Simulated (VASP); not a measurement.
Input of a VASP 6.6.1 run:

File INCAR:

```
  PREC = Accurate
  ENCUT = 500
  EDIFF = 1E-6
  ISMEAR = 0
  SIGMA = 0.1
  LREAL = False
  LASPH = True
  NELM = 120
  ALGO = Normal
  ISIF = 2
  LWAVE = False
  LCHARG = False
  GGA = PE
  NBANDS = 51
  GGA_COMPAT = False
```

Contents of KPOINTS:

```
regular mesh
0
Gamma
  4 4 4
```

POSCAR

```
Sn
1.0
    6.1263136056      0.0000000000      0.0000000000
    0.0000000000      6.6588256654      0.0000000000
   -2.7479853209      0.0000000000      6.0579018104
Sn
6
Direct
    0.0000000000      0.0000000000      0.0000000000
    0.0000000000      0.5000000000      0.5000000000
    0.4250000000      0.3600000000      0.2650000000
    0.5750000000      0.8600000000      0.2350000000
    0.5750000000      0.6400000000      0.7350000000
    0.4250000000      0.1400000000      0.7650000000
```

Potentials or basis: VASP PAW PBE potentials, release 64 (Sn_d).

Launch:

```sh
$ cat potpaw_PBE.64/Sn_d/POTCAR > POTCAR
$ mpirun -np 1 vasp_std > vasp.out
```

Q: What does it give for the band gap on the k mesh?

A: Zero (bands 42 and 43 overlap by 1.03 eV).

Q: Estimate the pressure.

A: -5.4 GPa.

Q: Estimate the largest force.

A: 0.113 eV/Å.

Forces on the atoms (eV/Å):
```
Sn   0.000  0.000  0.000
Sn   0.000  0.000  0.000
Sn  -0.018 -0.086  0.072
Sn   0.018 -0.086 -0.072
Sn   0.018  0.086 -0.072
Sn  -0.018  0.086  0.072
```

Caveat: the cell stands under tension; spin-orbit coupling is left out, which moves the levels of the heavy elements.

The PBE single point behind this (6 atoms in its input) took 11 min on one MPI rank of virtual AMD Turin. The host was shared with other jobs.
